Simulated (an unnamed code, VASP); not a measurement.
MgZn3O4 in VASP and in the unnamed code

```
Mg Zn O
1.0
     4.88625   -2.82108    0.00000
    -3.25750    0.00000   -5.17875
     3.25750    5.64216    0.00000
Mg Zn O
2 6 8
Direct
  0.33333 0.00000 0.00000
  0.91667 0.50000 0.12500
  0.83333 0.00000 0.25000
  0.33333 0.00000 0.50000
  0.83333 0.00000 0.75000
  0.41667 0.50000 0.37500
  0.91667 0.50000 0.62500
  0.41667 0.50000 0.87500
  0.58333 0.50000 0.12500
  0.08333 0.50000 0.37500
  0.58333 0.50000 0.62500
  0.08333 0.50000 0.87500
  0.66667 0.00000 0.00000
  0.16667 0.00000 0.25000
  0.66667 0.00000 0.50000
  0.16667 0.00000 0.75000
```

Alike in both runs: task single point; functional LDA; k mesh 4 × 4 × 4; occupations gaussian, width 0.1 eV; no spin polarisation.

|  | VASP | unnamed code |
| --- | --- | --- |
| version | VASP 6.6.1 | unnamed code |
| potentials or method | VASP PAW LDA potentials, release 64 (Mg, Zn, O) | scalar-relativistic, plane waves, PAW |
| plane-wave cutoff (eV) | 600 | 420 |
| valence electrons in the cell | 124 | 140 |

```csv
,VASP,unnamed code,unnamed code less VASP
gap on the k mesh at the Fermi level (eV),1.50,1.48,-0.019
least direct gap on the mesh (eV),1.50,1.48,-0.019
pressure (GPa),-0.4,-0.9,-0.44
rms of the force components (eV/Å),0.123,0.132,+0.0096
```

The unnamed code warns that its potentials were made for another functional, while VASP's fit it. LDA's correlation is that of Perdew and Zunger in VASP and of Perdew and Wang (1992) in the unnamed code. VASP's potentials hold 124 valence electrons a cell and the unnamed code's 140, so a difference there can come from the potentials and not from the codes.

How long it took:

|  | VASP | unnamed code |
| --- | --- | --- |
| wall time | not given | 4.2 s |
| run on | 1 core | 8 threads |
| processor | Intel Xeon 8259CL | Intel Xeon 6975P-C (Granite Rapids) |
| launch command | `mpirun -np 1 vasp_std > vasp.out` | `dft run input.yaml --threads 8 --pin off --max-ram 24576MiB --backend cpu --events-out ev --progress --plain --runs-dir out` |

Each time is that of a single run on a host shared with other jobs, which can slow it. A time includes anything else that the run computed. The unnamed code was a development build.
